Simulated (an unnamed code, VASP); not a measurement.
## One calculation of Pt, two programs

Contents of INCAR:

```
SYSTEM = Pt
ALGO = Normal ; EDIFF = 1E-6
ENCUT = 520 ; ISIF = 2
ISMEAR = 0 ; LASPH = .True.
LCHARG = .False. ; LREAL = .False.
LWAVE = .False. ; NBANDS = 11
NELM = 80 ; PREC = Accurate
SIGMA = 0.15
```

Contents of KPOINTS:

```
k-points
0
Gamma
  22 22 22
  0 0 0
```

Contents of POSCAR:

```
Pt
1.0
    0.0000000000      2.2411770984      1.4101486303
    2.2411770984      0.0000000000      1.4101486303
    2.2411770984      2.2411770984      0.0000000000
Pt
1
Direct
    0.0000000000      0.0000000000      0.0000000000
```

Input for the unnamed code:

```yaml
crystal:
  lattice:
    - [0.0, 2.2411770984, 1.4101486303]
    - [2.2411770984, 0.0, 1.4101486303]
    - [2.2411770984, 2.2411770984, 0.0]
  atoms:
    - { symbol: Pt, position: [0.0, 0.0, 0.0] }
basis:
  ecutwfc: 420
kpoints:
  mp_grid: { grid: [22, 22, 22] }
hamiltonian:
  xc: lda
  pseudopotentials: { kind: paw, paw: { folder: soft_1 } }
scf:
  occupations: { method: gaussian, width: 0.15 }
output:
  forces: true
  stress: true
  eigenvalues: true
```

Alike in both runs: task single point; functional LDA; k mesh 22 × 22 × 22; occupations gaussian, width 0.15 eV; no spin polarisation.

```csv
,VASP,unnamed code
version,VASP 6.6.1,unnamed code
potentials or method,"VASP PAW LDA potentials, release 64 (Pt), cutoff 520 eV","scalar-relativistic, plane waves, PAW"
valence electrons in the cell,10,18
```

VASP gave:

| Property | Result |
| --- | --- |
| gap on the k mesh at the Fermi level (eV) | none |
| pressure (GPa) | 17.8 |
| traceless stress, the component that is largest in VASP (GPa) | -9.31 |

**Question.** Which values does the unnamed code return?

**Answer.** gap on the k mesh at the Fermi level (eV): none; pressure (GPa): 16.9; traceless stress, the component that is largest in VASP (GPa): -9.59.

LDA's correlation is that of Perdew and Zunger in VASP and of Perdew and Wang (1992) in the unnamed code. A gap of «none» marks a metal or a gap that the smearing closes. VASP's potentials hold 10 valence electrons a cell and the unnamed code's 18, so a difference there can come from the potentials and not from the codes.

Spin-orbit coupling is off throughout.

How long it took:

|  | unnamed code | VASP |
| --- | --- | --- |
| wall time | 4.9 s | not given |
| run on | 1 thread | 1 core |
| processor | Intel Xeon 6975P-C (Granite Rapids) | Intel Xeon 6975P-C |
| launch command | `dft run input.yaml --threads 1 --pin off --max-ram 2048MiB --backend cpu --events-out ev --progress --plain --runs-dir out` | `mpirun -np 1 vasp_std > vasp.out` |

Each run was timed once on a host shared with other jobs, which can slow it. A time includes anything else that the run computed. The unnamed code was a development build. These times show the scale of the cost.
